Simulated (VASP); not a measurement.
Set up this calculation in VASP 6.6.1, as the native input.

| Property | Result |
| --- | --- |
| Task | single point |
| Functional | LDA |
| Potentials or basis | VASP PAW LDA potentials, release 64 (Sn_d) |
| Cutoff | 500 eV |
| k mesh | 6 × 6 × 6 |
| Occupations | methfessel-paxton, width 0.1 eV |
| Spin | no spin polarisation |
| Dipole correction | no |
| Further INCAR settings | ALGO = Normal; EDIFF = 1e-06; NBANDS = 21 |

The structure of Sn lies in POSCAR:

```
Sn
1.0
    0.0000000000      3.2377137758      3.2377137758
    3.2377137758      0.0000000000      3.2377137758
    3.2377137758      3.2377137758      0.0000000000
Sn
2
Direct
    0.0000000000      0.0000000000      0.0000000000
    0.2500000000      0.2500000000      0.2500000000
```

This isn't the form of Sn at room conditions, which is tetragonal (white tin).

The input as run:

INCAR

```
PREC = Accurate ; ENCUT = 500
EDIFF = 1E-6 ; ISMEAR = 1
SIGMA = 0.1 ; LREAL = False
LASPH = True ; NELM = 120
ALGO = Normal ; ISIF = 2
LWAVE = False ; LCHARG = False
GGA = CA ; NBANDS = 21
GGA_COMPAT = False
```

KPOINTS

```
regular mesh
0
Gamma
  6 6 6
```

Potentials or basis: VASP PAW LDA potentials, release 64 (Sn_d).

Launch:

```bash
$ cat potpaw_LDA.64/Sn_d/POTCAR > POTCAR
$ mpirun -np 1 vasp_std > vasp.out
```

Results of the run:

```json
{"Pressure": "0.0 GPa", "Band gap on the k mesh": "zero (bands 14 and 15 overlap by 0.18 eV)"}
```

Caveat: spin-orbit coupling is left out, which moves the levels of the heavy elements.

It took 10 s on 1 thread of Intel Xeon 8481C, with other jobs on the host, peak memory 0.17 GiB.
